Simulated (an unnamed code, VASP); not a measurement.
# P in VASP and in the unnamed code

File INCAR:

```
SYSTEM = P
PREC     = Accurate       ! precision mode
ENCUT    = 520            ! plane-wave cutoff, eV
EDIFF    = 1E-6           ! SCF threshold, eV
ISMEAR   = -1             ! smearing method
SIGMA    = 0.1            ! smearing width, eV
LREAL    = .FALSE.        ! projectors in reciprocal space
LASPH    = .TRUE.         ! aspherical terms in the spheres
NELM     = 100            ! most SCF steps
ALGO     = Normal         ! electronic algorithm
ISIF     = 2              ! what is computed and relaxed
LWAVE    = .FALSE.        ! write WAVECAR
LCHARG   = .FALSE.        ! write CHGCAR
GGA      = PE             ! functional
NBANDS   = 12             ! bands
```

File KPOINTS:

```
Automatic mesh
0
G
  18 18 18
  0 0 0
```

POSCAR

```
P
1.0
   -1.8557677324      1.8557677324      0.9834837401
    1.8557677324     -1.8557677324      0.9834837401
    1.8557677324      1.8557677324     -0.9834837401
P
2
Direct
   -0.3750000000     -0.1250000000     -0.2500000000
    0.3750000000      0.1250000000      0.2500000000
```

Input for the unnamed code:

```yaml
crystal:
  lattice:
    - [-1.8557677324, 1.8557677324, 0.9834837401]
    - [1.8557677324, -1.8557677324, 0.9834837401]
    - [1.8557677324, 1.8557677324, -0.9834837401]
  atoms:
    - { symbol: P, position: [-0.375, -0.125, -0.25] }
    - { symbol: P, position: [0.375, 0.125, 0.25] }
kpoints:
  mp_grid: { grid: [18, 18, 18] }
  band_path:
    path:
      - [0.0, 0.0, 0.0]
      - [0.0, 0.0, 0.5]
      - [-0.5, 0.5, 0.5]
      - [0.0, 0.0, 0.0]
      - [0.3202145536, 0.3202145536, -0.3202145536]
      - [-0.3202145536, 0.6797854464, 0.3202145536]
      - [-0.5, 0.5, 0.5]
      - [0.0, 0.0, 0.5]
      - [0.25, 0.25, 0.25]
    npoints: 8
scf:
  occupations: { method: fermi_dirac, width: 0.1 }
hamiltonian:
  xc: pbe
  pseudopotentials: { kind: paw }
output:
  forces: true
  stress: true
  eigenvalues: true
  populations: true
  dos: { projected: true, de: 0.2, e_range: [-14, 8] }
  write_density: true
  write_potential: true
  elf: true
  volumetric_format: npy
```

Change from the starting cell: volume scaled by 0.45, PAW files.

Alike in both runs: task single point; functional PBE; k mesh 18 × 18 × 18; occupations fermi-dirac, width 0.1 eV; no spin polarisation.

|  | VASP | unnamed code |
| --- | --- | --- |
| version | VASP 6.6.1 | unnamed code |
| potentials or method | VASP PAW PBE potentials, release 64 (P) | PAW with the unnamed code's default frozen-core files, scalar-relativistic |
| plane-wave cutoff (eV) | 520 | 420 |
| valence electrons in the cell | 10 | 10 |

```tsv
	VASP	unnamed code	unnamed code less VASP
pressure (GPa)	375.5	381.4	+5.87
traceless stress, the component that is largest in VASP (GPa)	0.26	0.40	+0.139
```

Both programs put the cell under a high pressure, so it lies far from rest at this level.

Noted on VASP's run: the cell as given lies far from equilibrium.

How long it took:

|  | VASP | unnamed code |
| --- | --- | --- |
| wall time | not given | 3.2 s |
| run on | 1 core | 1 thread |
| processor | Intel Xeon 8259CL | Intel Xeon 6975P-C (Granite Rapids) |
| launch command | `mpirun -np 1 vasp_std > vasp.out` | `dft run input.yaml --threads 1 --pin off --max-ram 2048MiB --backend cpu --events-out ev --progress --plain --runs-dir out` |

Each run was timed once on a shared host, so it is rough. A time includes anything else that the run computed. The unnamed code was a development build. These times show the scale of the cost.
